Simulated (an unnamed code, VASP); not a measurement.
## Two plane-wave programs on RuC2

Contents of INCAR:

```
ALGO = Normal
EDIFF = 1E-6
ENCUT = 520
GGA = PE
ISIF = 2
ISMEAR = 0
LASPH = True
LCHARG = False
LREAL = False
LWAVE = False
NBANDS = 31
NELM = 100
PREC = Accurate
SIGMA = 0.1
```

KPOINTS

```
k-points
0
Gamma
  8 8 8
```

The input POSCAR:

```
RuC2
1.0
   -1.5992635640      1.5992635640      5.5605998762
    1.5992635640     -1.5992635640      5.5605998762
    1.5992635640      1.5992635640     -5.5605998762
Ru C
2 4
Direct
    0.0000000000      0.0000000000      0.0000000000
    0.7500000000      0.2500000000      0.5000000000
    0.4165000000      0.4165000000      0.0000000000
    0.1665000000      0.6665000000      0.5000000000
    0.3335000000      0.8335000000      0.5000000000
    0.5835000000      0.5835000000      0.0000000000
```

Input for the unnamed code:

```yaml
crystal:
  lattice:
    - [-1.599263564, 1.599263564, 5.5605998762]
    - [1.599263564, -1.599263564, 5.5605998762]
    - [1.599263564, 1.599263564, -5.5605998762]
  atoms:
    - { symbol: Ru, position: [0.0, 0.0, 0.0] }
    - { symbol: Ru, position: [0.75, 0.25, 0.5] }
    - { symbol: C, position: [0.4165, 0.4165, 0.0] }
    - { symbol: C, position: [0.1665, 0.6665, 0.5] }
    - { symbol: C, position: [0.3335, 0.8335, 0.5] }
    - { symbol: C, position: [0.5835, 0.5835, 0.0] }
basis:
  ecutwfc: 420
kpoints:
  mp_grid: { grid: [8, 8, 8] }
hamiltonian:
  xc: pbe
scf:
  occupations: { method: gaussian, width: 0.1 }
  lower_state_search: "off"
output:
  forces: true
  stress: true
  eigenvalues: true
```

Alike in both runs: task single point; functional PBE; k mesh 8 × 8 × 8; occupations gaussian, width 0.1 eV; no spin polarisation.

|  | VASP | unnamed code |
| --- | --- | --- |
| version | VASP 6.6.1 | unnamed code |
| potentials or method | VASP PAW PBE potentials, release 64 (Ru_pv, C) | scalar-relativistic, plane waves, PAW |
| plane-wave cutoff (eV) | 520 | 420 |
| valence electrons in the cell | 44 | 48 |

The unnamed code gave:

| Property | Result |
| --- | --- |
| gap on the k mesh at the Fermi level (eV) | none |
| pressure (GPa) | -21.2 |
| traceless stress, the component that is largest in VASP (GPa) | -1.07 |
| rms of the force components (eV/Å) | 0.186 |

Problem. Which values does VASP return?

Solution. gap on the k mesh at the Fermi level (eV): none; pressure (GPa): -21.2; traceless stress, the component that is largest in VASP (GPa): -1.08; rms of the force components (eV/Å): 0.186.

Atom by atom the forces differ by 0.000 eV/Å (rms over components). A gap of «none» marks a metal or a gap that the smearing closes. VASP's potentials hold 44 valence electrons a cell and the unnamed code's 48, so a difference there can come from the potentials and not from the codes.

Time and hardware:

|  | unnamed code | VASP |
| --- | --- | --- |
| wall time | 3.9 s | not given |
| run on | 1 thread | 1 core |
| processor | Arm Neoverse V2 | AMD EPYC 7R13 (Zen 3) |
| launch command | `dft run input.yaml --threads 1 --pin off --max-ram 2560MiB --backend cpu --events-out ev --progress --plain --runs-dir out` | `mpirun -np 1 vasp_std > vasp.out` |

Each run was timed once on a shared host, so it is rough. A run may also have computed things that aren't shown. The unnamed code was a development build.
